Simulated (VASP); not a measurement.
# Li (I4/mmm) in VASP: further runs

Li is run at these levels: PBEsol; tasks: single point.

All numbers are computed with VASP 6.6.1; they aren't measurements. Logs are shortened: lines on timing, memory, paths and dates and some standing lists are left out, and cuts for length are marked.

## (1) The cell of the first run

Symmetry: I4/mmm, No. 139, tetragonal system. Conventional cell: a = 3.208 Å, b = 3.208 Å, c = 4.404 Å, α = 90.00°, β = 90.00°, γ = 90.00°. Within 4.2 Å of Li (site symmetry 4/mmm) lie 12 Li at 3.16 to 3.21 Å.

## (2) Single point, PBEsol (strain +0.030 along x and y, +0.000 along z)

File INCAR:

```
ALGO     = Normal         # electronic algorithm
EDIFF    = 1E-6           # SCF threshold, eV
ENCUT    = 520            # plane-wave cutoff, eV
GGA      = PS             # functional
ISIF     = 2              # what is computed and relaxed
ISMEAR   = 0              # smearing method
LASPH    = T              # aspherical terms in the spheres
LCHARG   = F              # write CHGCAR
LREAL    = F              # projectors in reciprocal space
LWAVE    = F              # write WAVECAR
NBANDS   = 8              # bands
NELM     = 100            # most SCF steps
PREC     = Accurate       # precision mode
SIGMA    = 0.15           # smearing width, eV
```

File KPOINTS:

```
k-points
0
Gamma
  18 18 18
```

File POSCAR:

```
Li
1.0
    0.0000000000      2.2680600000      2.2020000000
    2.2680600000      0.0000000000      2.2020000000
    2.2680600000      2.2680600000      0.0000000000
Li
1
Direct
    0.0000000000      0.0000000000      0.0000000000
```

Potentials or basis: VASP PAW PBE potentials, release 64 (Li_sv).

Run with:

```sh
cat potpaw_PBE.64/Li_sv/POTCAR > POTCAR
mpirun -np 1 vasp_std > vasp.out
```

OUTCAR:

```text
EDIFF = 1E-6
   ENCUT = 520
   GGA = PS
   ISIF = 2
   ISMEAR = 0
   LASPH = T
   LREAL = F
   NELM = 100
   PREC = Accurate

 ion  position               nearest neighbor table
   1  0.000  0.000  0.000-

  LATTYP: Found a body centered tetragonal cell.
 ALAT       =     3.2075212123
 C/A-ratio  =     1.3730228761

  Lattice vectors:

 A1 = (   0.0000000000,  -2.2680600000,  -2.2020000000)
 A2 = (   0.0000000000,   2.2680600000,  -2.2020000000)
 A3 = (   2.2680600000,   0.0000000000,   2.2020000000)

Analysis of symmetry for initial positions (statically):
=====================================================================
 Subroutine PRICEL returns:
 Original cell was already a primitive cell.

 Routine SETGRP: Setting up the symmetry group for a
 body centered tetragonal supercell.

 Subroutine GETGRP returns: Found 16 space group operations
 (whereof 16 operations were pure point group operations)
 out of a pool of 16 trial point group operations.

The static configuration has the point symmetry D_4h.

Analysis of symmetry for dynamics (positions and initial velocities):
=====================================================================
 Subroutine PRICEL returns:
 Original cell was already a primitive cell.

 Routine SETGRP: Setting up the symmetry group for a
 body centered tetragonal supercell.

 Subroutine GETGRP returns: Found 16 space group operations
 (whereof 16 operations were pure point group operations)
 out of a pool of 16 trial point group operations.

The dynamic configuration has the point symmetry D_4h.

 Subroutine INISYM returns: Found 16 space group operations
 (whereof 16 operations are pure point group operations),
 and found     1 'primitive' translations

----------------------------------------------------------------------------------------

                                     Primitive cell

  volume of cell :      22.6546

  direct lattice vectors                    reciprocal lattice vectors
     0.000000000  2.268060000  2.202000000    -0.220452722  0.220452722  0.227066303
     2.268060000  0.000000000  2.202000000     0.220452722 -0.220452722  0.227066303
     2.268060000  2.268060000  0.000000000     0.220452722  0.220452722 -0.227066303

  length of vectors
     3.161154878  3.161154878  3.207521212     0.385691471  0.385691471  0.385691471

  position of ions in fractional coordinates (direct lattice)
     0.000000000  0.000000000  0.000000000

  ion indices of the primitive-cell ions
   primitive index   ion index
                 1           1

----------------------------------------------------------------------------------------

 KPOINTS: k-points

Automatic generation of k-mesh.
 Grid dimensions read from file:
 generate k-points for:   18   18   18

 Generating k-lattice:

  Cartesian coordinates                     Fractional coordinates (reciprocal lattice)
    -0.012247373  0.012247373  0.012614795     0.055555556 -0.000000000  0.000000000
     0.012247373 -0.012247373  0.012614795    -0.000000000  0.055555556  0.000000000
     0.012247373  0.012247373 -0.012614795     0.000000000  0.000000000  0.055555556

  Length of vectors
     0.021427304  0.021427304  0.021427304

  Shift w.r.t. Gamma in fractional coordinates (k-lattice)
     0.000000000  0.000000000  0.000000000

 Subroutine IBZKPT returns following result:
 ===========================================

 Found    480 irreducible k-points:

 Following reciprocal coordinates:
            Coordinates               Weight
  0.000000  0.000000  0.000000      1.000000
  0.055556 -0.000000  0.000000      8.000000
  0.111111 -0.000000  0.000000      8.000000
  0.166667 -0.000000  0.000000      8.000000
  0.222222 -0.000000  0.000000      8.000000
  0.277778 -0.000000  0.000000      8.000000
[... 16 lines left out ...]
 -0.277778  0.055556  0.000000      8.000000
 -0.222222  0.055556  0.000000      8.000000
 [... further k-points ...]
   k-points           NKPTS =    480   k-points in BZ     NKDIM =    480   number of bands    NBANDS=      8
   number of dos      NEDOS =    301   number of ions     NIONS =      1
   total plane-waves  NPLWV =  13824
   dimension x,y,z NGX =    24 NGY =   24 NGZ =   24
   dimension x,y,z NGXF=    48 NGYF=   48 NGZF=   48
   ions per type =               1
   NGX,Y,Z   is equivalent  to a cutoff of  12.62, 12.62, 12.44 a.u.
   NGXF,Y,Z  is equivalent  to a cutoff of  25.24, 25.24, 24.88 a.u.
 SYSTEM =  unknown system
   PREC   = accura    normal or accurate (medium, high low for compatibility)
   ISTART =      0    job   : 0-new  1-cont  2-samecut
   ICHARG =      2    charge: 1-file 2-atom 10-const
   ISPIN  =      1    spin polarized calculation?
   LNONCOLLINEAR =      F non collinear calculations
   LSORBIT =      F    spin-orbit coupling
   LASPH  =      T    aspherical Exc in radial PAW
   ENCUT  =  520.0 eV  38.22 Ry    6.18 a.u.   5.88  5.88  5.96*2*pi/ulx,y,z
   NELM   =    100;   NELMIN=  2; NELMDL= -5     # of ELM steps
   EDIFF  = 0.1E-05   stopping-criterion for ELM
   LREAL  =      F    real-space projection
   EDIFFG = 0.1E-04   stopping-criterion for IOM
   NSW    =      0    number of steps for IOM
   IBRION =     -1    ionic relax: 0-MD 1-quasi-New 2-CG
   NFREE  =      0    steps in history (QN), initial steepest desc. (CG)
   ISIF   =      2    stress and relaxation
   ISYM   =      2    0-nonsym 1-usesym 2-fastsym
   POTIM  = 0.5000    time-step for ionic-motion
   TEBEG  =    0.0;   TEEND  =   0.0 temperature during run
   PSTRESS=    0.0 pullay stress
   NELECT =       3.0000    total number of electrons
   NUPDOWN=      -1.0000    fix difference up-down
   EMIN   =  10.00;   EMAX   =-10.00  energy-range for DOS
   EFERMI =   0.00;   METHOD = LEGACY
   ISMEAR =     0;   SIGMA  =   0.15  broadening in eV -4-tet -1-fermi 0-gaus
   EFERMI_NEDOS =   21; number of points for ismear=-14 and -15
   IALGO  =     38    algorithm
   IMIX   =      4    mixing-type and parameters
     AMIX     =   0.40;   BMIX     =  1.00
     AMIX_MAG =   1.60;   BMIX_MAG =  1.00
  volume/ion in A,a.u.               =      22.65       152.88
  Fermi-wavevector in a.u.,A,eV,Ry     =   0.834443  1.576868  9.473661  0.696294
  Thomas-Fermi vector in A             =   1.947835
   LORBIT       =      0    0 simple, 1 ext, 2 COOP (PROOUT), +10 PAW based schemes
   GGA     = PS    functional components
   LHFCALC =     F    Hartree Fock is set to
   AEXX    =    0.0000 exact exchange contribution
   IVDW    =     0    specifies the selected vdW correction
   LEPSILON=     F    determine dielectric tensor
   LRPA    =     F    only Hartree local field effects (RPA)
 non-spin polarized calculation
 Gauss-broadening in eV      SIGMA  =   0.15
  energy-cutoff  :      520.00
  volume of cell :       22.65
 maximum number of plane-waves:       626
   NGX = 11   NGY = 11   NGZ = 11

 number of electron       3.0000005 magnetization

 Free energy of the ion-electron system (eV)
  ---------------------------------------------------
  ext. energy  EPLUGINS =         0.00000000
  ---------------------------------------------------
  free energy    TOTEN  =        -1.96078685 eV

  energy without entropy =       -1.95568270  energy(sigma->0) =       -1.95823478

 E-fermi :   0.3405     XC(G=0):  -6.7520

 val. band max:        0.3309567929   @ k =   0.5000   0.1111   0.3333
 cond. band min:       0.3476902636   @ k =   0.4444   0.2778   0.0000
 fundamental gap:      0.0167334707
 Fermi energy:         0.3404556840

 k-point     1 :       0.0000    0.0000    0.0000
  band No.  band energies     occupation
      1     -45.7740      2.00000
      2      -3.0750      2.00000
      3      13.6074      0.00000
      4      13.6451      0.00000
      5      13.6452      0.00000
      6      17.2758      0.00000
      7      17.2758      0.00000
      8      17.3723      0.00000

 k-point     2 :       0.0556   -0.0000    0.0000
  band No.  band energies     occupation
      1     -45.7737      2.00000
      2      -3.0221      2.00000
      3      13.0589      0.00000
      4      13.5117      0.00000
      5      13.5164      0.00000
      6      16.7300      0.00000
      7      17.4920      0.00000
      8      17.5400      0.00000

 k-point     3 :       0.1111   -0.0000    0.0000
  band No.  band energies     occupation
      1     -45.7726      2.00000
      2      -2.8633      2.00000
      3      11.7003      0.00000
      4      13.1971      0.00000
      5      13.2649      0.00000
      6      16.5463      0.00000
      7      17.9834      0.00000
      8      18.0406      0.00000

 k-point     4 :       0.1667   -0.0000    0.0000
  band No.  band energies     occupation
      1     -45.7710      2.00000
      2      -2.5989      2.00000
      3      10.0984      0.00000
      4      12.8349      0.00000
      5      12.9743      0.00000
      6      16.6854      0.00000
      7      18.2228      0.00000
      8      18.4570      0.00000

 k-point     5 :       0.2222   -0.0000    0.0000
  band No.  band energies     occupation
      1     -45.7690      2.00000
      2      -2.2299      2.00000
      3       8.4945      0.00000
      4      12.5029      0.00000
      5      12.7121      0.00000
      6      16.9207      0.00000
      7      17.7407      0.00000
      8      18.1397      0.00000
[... 177 lines left out ...]
 k-point    22 :      -0.3333    0.0556    0.0000
  band No.  band energies     occupation
      1     -45.7642      2.00000
      2      -0.9547      2.00000
      3       5.2033      0.00000
      4      11.6425      0.00000
      5      12.2700      0.00000
      6      15.5635      0.00000
      7      16.0538      0.00000
      8      18.2603      0.00000

 k-point    23 :      -0.2778    0.0556    0.0000
  band No.  band energies     occupation
      1     -45.7661      2.00000
      2      -1.5453      2.00000
      3       6.5550      0.00000
      4      11.6723      0.00000
      5      12.5990      0.00000
      6      16.0983      0.00000
      7      16.4973      0.00000
      8      17.9812      0.00000

 k-point    24 :      -0.2222    0.0556    0.0000
  band No.  band energies     occupation
      1     -45.7681      2.00000
      2      -2.0470      2.00000
      3       8.0365      0.00000
      4      11.8005      0.00000
      5      12.9445      0.00000
      6      16.6198      0.00000
      7      17.1087      0.00000
      8      17.6979      0.00000

 [... further k-points ...]
[... 5 lines left out ...]
  --------------------------------------------------------------------------------------
  -------------------------------------------------------------------------------------
  Total       -0.2022330     -0.2022330     -0.1831018      0.0000000      0.0000000     -0.0000000
  in kB      -14.3023136    -14.3023136    -12.9493126      0.0000000      0.0000000     -0.0000000
  external PRESSURE =     -13.8513133 kB  Pullay stress =       0.0000000 kB

 VOLUME and BASIS-vectors are now :
 -----------------------------------------------------------------------------
  energy-cutoff  :      520.00
  volume of cell :       22.65
      direct lattice vectors                 reciprocal lattice vectors
     0.000000000  2.268060000  2.202000000    -0.220452722  0.220452722  0.227066303
     2.268060000  0.000000000  2.202000000     0.220452722 -0.220452722  0.227066303
     2.268060000  2.268060000  0.000000000     0.220452722  0.220452722 -0.227066303

 POSITION                                       TOTAL-FORCE (eV/Angst)
 -----------------------------------------------------------------------------------
      0.00000      0.00000      0.00000         0.000000     -0.000000      0.000000
 -----------------------------------------------------------------------------------
    total drift:                               -0.000000      0.000000     -0.000000

  FREE ENERGIE OF THE ION-ELECTRON SYSTEM (eV)
  ---------------------------------------------------
  free  energy   TOTEN  =        -1.9607868504 eV

  energy  without entropy=       -1.9556827005  energy(sigma->0) =       -1.95823478
```

It took 16 s on 1 thread of Intel Xeon 8481C, shared host; peak memory 0.18 GiB.

What came out:

```yaml
Free_energy: -1.9608 eV
Band_gap_on_the_k_mesh: zero (an odd number of electrons rules out a gap without spin polarisation)
```

Caveat: the cell differs from its parent crystal (strain +0.030 along x and y, +0.000 along z); the cutoff is under 1.25 times the usual one of these potentials, so pressure, stress and relaxed cells hold a basis-set (Pulay) error; the PAW data sets were made with another functional, which shifts forces and pressure a little.

## (3) Single point, PBEsol (strain +0.015 along x and y, +0.030 along z)

File INCAR:

```
ALGO = Fast
EDIFF = 1E-7
ENCUT = 520
GGA = PS
ISIF = 2
ISMEAR = 0
LASPH = True
LCHARG = False
LREAL = False
LWAVE = False
NBANDS = 8
NELM = 80
PREC = Accurate
SIGMA = 0.15
```

KPOINTS is that of step 2.

File POSCAR:

```
Li
1.0
    0.0000000000      2.2350300000      2.2680600000
    2.2350300000      0.0000000000      2.2680600000
    2.2350300000      2.2350300000      0.0000000000
Li
1
Direct
    0.0000000000      0.0000000000      0.0000000000
```

Potentials or basis: VASP PAW PBE potentials, release 64 (Li_sv).

Run with:

```sh
cat potpaw_PBE.64/Li_sv/POTCAR > POTCAR
mpirun -np 1 vasp_std > vasp.out
```

It took 28 s on 1 thread of Intel Xeon 8481C, shared host; peak memory 0.19 GiB.

It converged, with:

- Free energy: -1.9609 eV
- Band gap on the k mesh: zero (an odd number of electrons rules out a gap without spin polarisation)

Levels at points of the mesh, in eV from the Fermi level:
| k point | band 1 | band 2 | band 3 | band 4 | band 5 |
| --- | --- | --- | --- | --- | --- |
| (0.00, 0.00, 0.00) | -46.12 | -3.42 | 13.28 | 13.28 | 13.30 |
| (0.50, 0.00, 0.00) | -46.10 | 0.02 | 2.58 | 11.58 | 11.81 |
| (0.50, 0.50, 0.00) | -46.10 | 1.33 | 4.19 | 7.96 | 7.96 |
| (0.50, 0.00, 0.50) | -46.10 | 1.50 | 4.38 | 7.73 | 7.80 |

Caveat: the cell differs from its parent crystal (strain +0.015 along x and y, +0.030 along z); the cutoff is under 1.25 times the usual one of these potentials, so pressure, stress and relaxed cells hold a basis-set (Pulay) error; the PAW data sets were made with another functional, which shifts forces and pressure a little.

The gap in the log of VASP goes by the Fermi energy; the results here count the filled bands.